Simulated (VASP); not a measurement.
# SiNi3 (Pm-3m) in VASP: a series of runs, part 2 of 2

VASP 6.6.1.

## 4. Single point, revPBE+D3(BJ), collinear spin (10.64 Å³/atom)

This run uses another cell than the first one, of 10.64 Å³/atom.

The input, INCAR:

```
SYSTEM = SiNi3
  PREC = Accurate
  ENCUT = 600
  EDIFF = 1E-6
  ISMEAR = 0
  SIGMA = 0.05
  LREAL = .False.
  LASPH = .True.
  NELM = 200
  ALGO = Normal
  ISIF = 2
  LWAVE = .False.
  LCHARG = .False.
  ISPIN = 2
  MAGMOM = 0 0.05 0.05 -0.05
  LORBIT = 11
  LMAXMIX = 4
  GGA = RE
  IVDW = 12
  NBANDS = 29
  GGA_COMPAT = .False.
```

The input, KPOINTS:

```
Automatic mesh
0
Gamma
  8 8 8
  0 0 0
```

The input, POSCAR:

```
SiNi3
1.0
    3.4913723329      0.0000000000      0.0000000000
    0.0000000000      3.4913723329      0.0000000000
    0.0000000000      0.0000000000      3.4913723329
Si Ni
1 3
Direct
    0.0000000000      0.0000000000      0.0000000000
    0.0000000000      0.5000000000      0.5000000000
    0.5000000000      0.0000000000      0.5000000000
    0.5000000000      0.5000000000      0.0000000000
```

Potentials or basis: VASP PAW PBE potentials, release 64 (Si, Ni).

On the command line:

```bash
$ cat potpaw_PBE.64/Si/POTCAR potpaw_PBE.64/Ni/POTCAR > POTCAR
$ mpirun -np 1 vasp_std > vasp.out
```

OUTCAR:

```text
SYSTEM = SiNi3
   PREC = Accurate
   ENCUT = 600
   EDIFF = 1E-6
   ISMEAR = 0
   LREAL = .False.
   LASPH = .True.
   NELM = 200
   ISIF = 2
   ISPIN = 2
   LORBIT = 11
   GGA = RE
   IVDW = 12
 IVDW          = 12

 ion  position               nearest neighbor table
   1  0.000  0.000  0.000-   2 2.47   3 2.47   4 2.47   2 2.47   3 2.47   2 2.47   4 2.47   2 2.47
                             3 2.47   4 2.47   3 2.47   4 2.47
   2  0.000  0.500  0.500-   1 2.47   3 2.47   4 2.47   1 2.47   4 2.47   1 2.47   3 2.47   1 2.47
                             3 2.47   4 2.47   4 2.47   3 2.47
   3  0.500  0.000  0.500-   1 2.47   2 2.47   4 2.47   1 2.47   4 2.47   2 2.47   4 2.47   4 2.47
                             1 2.47   2 2.47   1 2.47   2 2.47
   4  0.500  0.500  0.000-   1 2.47   2 2.47   3 2.47   2 2.47   3 2.47   1 2.47   3 2.47   3 2.47
                             1 2.47   2 2.47   2 2.47   1 2.47

  LATTYP: Found a simple cubic cell.
 ALAT       =     3.4913723329

  Lattice vectors:

 A1 = (   3.4913723329,   0.0000000000,   0.0000000000)
 A2 = (   0.0000000000,   3.4913723329,   0.0000000000)
 A3 = (   0.0000000000,   0.0000000000,   3.4913723329)

Analysis of symmetry for initial positions (statically):
=====================================================================
 Subroutine PRICEL returns:
 Original cell was already a primitive cell.

 Routine SETGRP: Setting up the symmetry group for a
 simple cubic supercell.

 Subroutine GETGRP returns: Found 48 space group operations
 (whereof 48 operations were pure point group operations)
 out of a pool of 48 trial point group operations.

The static configuration has the point symmetry O_h .

Analysis of symmetry for dynamics (positions and initial velocities):
=====================================================================
 Subroutine PRICEL returns:
 Original cell was already a primitive cell.

 Routine SETGRP: Setting up the symmetry group for a
 simple cubic supercell.

 Subroutine GETGRP returns: Found 48 space group operations
 (whereof 48 operations were pure point group operations)
 out of a pool of 48 trial point group operations.

The dynamic configuration has the point symmetry O_h .

Analysis of structural, dynamic, and magnetic symmetry:
=====================================================================
 Subroutine PRICEL returns:
 Original cell was already a primitive cell.

 Routine SETGRP: Setting up the symmetry group for a
 simple cubic supercell.

 Subroutine GETGRP returns: Found 16 space group operations
 (whereof 16 operations were pure point group operations)
 out of a pool of 48 trial point group operations.

The overall configuration has the point symmetry D_4h.

 Subroutine INISYM returns: Found 16 space group operations
 (whereof 16 operations are pure point group operations),
 and found     1 'primitive' translations

----------------------------------------------------------------------------------------

                                     Primitive cell

  volume of cell :      42.5587

  direct lattice vectors                    reciprocal lattice vectors
     3.491372333  0.000000000  0.000000000     0.286420325  0.000000000  0.000000000
     0.000000000  3.491372333  0.000000000     0.000000000  0.286420325  0.000000000
     0.000000000  0.000000000  3.491372333     0.000000000  0.000000000  0.286420325

[... 90 lines left out ...]
   NSW    =      0    number of steps for IOM
   IBRION =     -1    ionic relax: 0-MD 1-quasi-New 2-CG
   NFREE  =      0    steps in history (QN), initial steepest desc. (CG)
   ISIF   =      2    stress and relaxation
   ISYM   =      2    0-nonsym 1-usesym 2-fastsym
   POTIM  = 0.5000    time-step for ionic-motion
   TEBEG  =    0.0;   TEEND  =   0.0 temperature during run
   PSTRESS=    0.0 pullay stress
   NELECT =      34.0000    total number of electrons
   NUPDOWN=      -1.0000    fix difference up-down
   EMIN   =  10.00;   EMAX   =-10.00  energy-range for DOS
   EFERMI =   0.00;   METHOD = LEGACY
   ISMEAR =     0;   SIGMA  =   0.05  broadening in eV -4-tet -1-fermi 0-gaus
   EFERMI_NEDOS =   21; number of points for ismear=-14 and -15
   IALGO  =     38    algorithm
   IMIX   =      4    mixing-type and parameters
     AMIX     =   0.40;   BMIX     =  1.00
     AMIX_MAG =   1.60;   BMIX_MAG =  1.00
  volume/ion in A,a.u.               =      10.64        71.80
  Fermi-wavevector in a.u.,A,eV,Ry     =   1.519048  2.870585 31.395557  2.307508
  Thomas-Fermi vector in A             =   2.628087
   LORBIT       =     11    0 simple, 1 ext, 2 COOP (PROOUT), +10 PAW based schemes
   GGA     = RE    functional components
   LHFCALC =     F    Hartree Fock is set to
   AEXX    =    0.0000 exact exchange contribution
   IVDW    =    12    specifies the selected vdW correction
   LEPSILON=     F    determine dielectric tensor
   LRPA    =     F    only Hartree local field effects (RPA)
 spin polarized calculation
 Gauss-broadening in eV      SIGMA  =   0.05
  energy-cutoff  :      600.00
  volume of cell :       42.56
 maximum number of plane-waves:      1452
 NGX is ok and might be reduce to    28

 number of electron      33.9999976 magnetization       0.0000226

 number of electron      33.9999976 magnetization      -0.0000108

 Free energy of the ion-electron system (eV)
  ---------------------------------------------------
  ext. energy  EPLUGINS =         0.00000000
  ---------------------------------------------------
  free energy    TOTEN  =       -22.13862275 eV

  energy without entropy =      -22.13634725  energy(sigma->0) =      -22.13748500

 E-fermi :  10.9313     XC(G=0): -13.1033

 val. band max:       10.8798887747   @ k =   0.0000   0.1250   0.1250
 cond. band min:      10.9493669651   @ k =   0.3750   0.3750   0.5000
 fundamental gap:      0.0694781904
 Fermi energy:        10.9312700684

 spin component 1

 k-point     1 :       0.0000    0.0000    0.0000
  band No.  band energies     occupation
      1      -1.0903      1.00000
      2       5.9917      1.00000
      3       6.8099      1.00000
      4       6.8100      1.00000
      5       7.3444      1.00000
      6       7.3444      1.00000
[... 757 lines left out ...]
     28      25.3129      0.00000
     29      25.4551      0.00000

 [... further k-points ...]

 spin component 2

 k-point     1 :       0.0000    0.0000    0.0000
  band No.  band energies     occupation
      1      -1.0903      1.00000
      2       5.9917      1.00000
      3       6.8099      1.00000
      4       6.8099      1.00000
      5       7.3443      1.00000
      6       7.3443      1.00000
[... 757 lines left out ...]
     28      25.3129      0.00000
     29      25.4551      0.00000

 [... further k-points ...]

------------------------ aborting loop because EDIFF is reached ----------------------------------------

 Edisp (eV)   -3.87469

 E8    (eV) :    -2.6900

  FORCE on cell =-STRESS in cart. coord.  units (eV):
  Direction    XX          YY          ZZ          XY          YZ          ZX
  --------------------------------------------------------------------------------------
  -------------------------------------------------------------------------------------
  Total      -2.36865    -2.36865    -2.36879     0.00000    -0.00000    -0.00000
  in kB     -89.17078   -89.17078   -89.17607     0.00000    -0.00000    -0.00000
  external pressure =      -89.17 kB  Pullay stress =        0.00 kB

 VOLUME and BASIS-vectors are now :
 -----------------------------------------------------------------------------
  energy-cutoff  :      600.00
  volume of cell :       42.56
      direct lattice vectors                 reciprocal lattice vectors
     3.491372333  0.000000000  0.000000000     0.286420325  0.000000000  0.000000000
     0.000000000  3.491372333  0.000000000     0.000000000  0.286420325  0.000000000
     0.000000000  0.000000000  3.491372333     0.000000000  0.000000000  0.286420325

 POSITION                                       TOTAL-FORCE (eV/Angst)
 -----------------------------------------------------------------------------------
      0.00000      0.00000      0.00000         0.000000      0.000000      0.000000
      0.00000      1.74569      1.74569         0.000000      0.000000      0.000000
      1.74569      0.00000      1.74569         0.000000      0.000000      0.000000
      1.74569      1.74569      0.00000         0.000000      0.000000      0.000000
 -----------------------------------------------------------------------------------
    total drift:                                0.000000      0.000000      0.000000

  FREE ENERGIE OF THE ION-ELECTRON SYSTEM (eV)
  ---------------------------------------------------
  free  energy   TOTEN  =       -26.0133138041 eV

  energy  without entropy=      -26.0110383027  energy(sigma->0) =      -26.01217605

 total charge

# of ion       s       p       d       tot
------------------------------------------
    1        0.730   0.831   0.000   1.561
    2        0.489   0.583   8.413   9.485
    3        0.489   0.583   8.413   9.485
    4        0.489   0.583   8.413   9.485
--------------------------------------------------
tot          2.198   2.579  25.239  30.016

 magnetization (x)

# of ion       s       p       d       tot
------------------------------------------
    1        0.000   0.000   0.000   0.000
    2       -0.000  -0.000  -0.000  -0.000
    3       -0.000  -0.000  -0.000  -0.000
    4       -0.000   0.000   0.000   0.000
--------------------------------------------------
tot         -0.000   0.000  -0.000  -0.000
```

Wall time 4.3 min (1 thread of Oxide Virtual Turin-like, shared host); peak memory 0.27 GiB.

What came out:

- Free energy: -26.0133 eV
- Pressure: -8.9 GPa
- Band gap on the k mesh: zero (filled and empty bands overlap)
- Net moment: 0.00 μB per cell
- Valence electrons inside the program's atomic spheres: Si 1.56; Ni 9.48
- Dispersion energy per atom: -0.969 eV

Levels at points of the mesh, in eV from the Fermi level:
Spin up:
```tsv
k point	band 15	band 16	band 17	band 18	band 19	band 20
(0.00, 0.00, 0.00)	-0.63	-0.30	0.04	0.04	0.04	4.99
(0.50, 0.00, 0.00)	-1.16	-0.56	0.04	3.66	3.66	5.30
(0.00, 0.00, 0.50)	-1.16	-0.56	0.04	3.66	3.66	5.30
(0.50, 0.50, 0.00)	-1.12	-1.03	-0.95	0.67	0.67	5.67
(0.00, 0.50, 0.50)	-1.12	-1.03	-0.95	0.67	0.67	5.67
(0.50, 0.50, 0.50)	-1.26	-0.41	-0.20	-0.20	-0.20	1.28
```
Spin down:
```tsv
k point	band 13	band 14	band 15	band 16	band 17	band 18	band 19	band 20	band 21	band 22
(0.00, 0.00, 0.00)	-0.90	-0.63	-0.63	-0.30	0.04	0.04	0.04	4.99	6.37	6.37
(0.50, 0.00, 0.00)	-1.32	-1.31	-1.16	-0.56	0.04	3.66	3.66	5.30	5.30	5.35
(0.00, 0.00, 0.50)	-1.32	-1.31	-1.16	-0.56	0.04	3.66	3.66	5.30	5.30	5.35
(0.50, 0.50, 0.00)	-1.45	-1.44	-1.12	-1.03	-0.95	0.67	0.67	5.67	6.41	7.70
(0.00, 0.50, 0.50)	-1.45	-1.44	-1.12	-1.03	-0.95	0.67	0.67	5.67	6.41	7.70
(0.50, 0.50, 0.50)	-1.46	-1.26	-1.26	-0.41	-0.20	-0.20	-0.20	1.28	4.09	4.09
```

Caveat: the cell stands under tension; the PAW data sets were made with another functional, which shifts forces and pressure a little.

## 5. The runs side by side

| level | cell | gap on the mesh (eV) | pressure (GPa) | moment (μB) |
| --- | --- | --- | --- | --- |
| PBEsol+D3(BJ) | a = 3.472 Å, 4 atoms | none | -9.2 | 0.00 |
| PBE+D3(BJ) | a = 3.489 Å, 4 atoms | none | -4.6 | 0.00 |
| revPBE+D3(BJ) | a = 3.491 Å, 4 atoms | none | -8.9 | 0.00 |

Alike in all rows: task single point; potentials or basis VASP PAW PBE potentials, release 64 (Si, Ni); spin collinear; k mesh 8 × 8 × 8; cutoff (eV) 600; smearing gaussian 0.05 eV.

Caveats: the cell stands under tension; the PAW data sets were made with another functional, which shifts forces and pressure a little (at least some runs).

Absolute energies hang on the potentials; compare differences alone.

The gap in the log of VASP goes by the Fermi energy; the results here count the filled bands.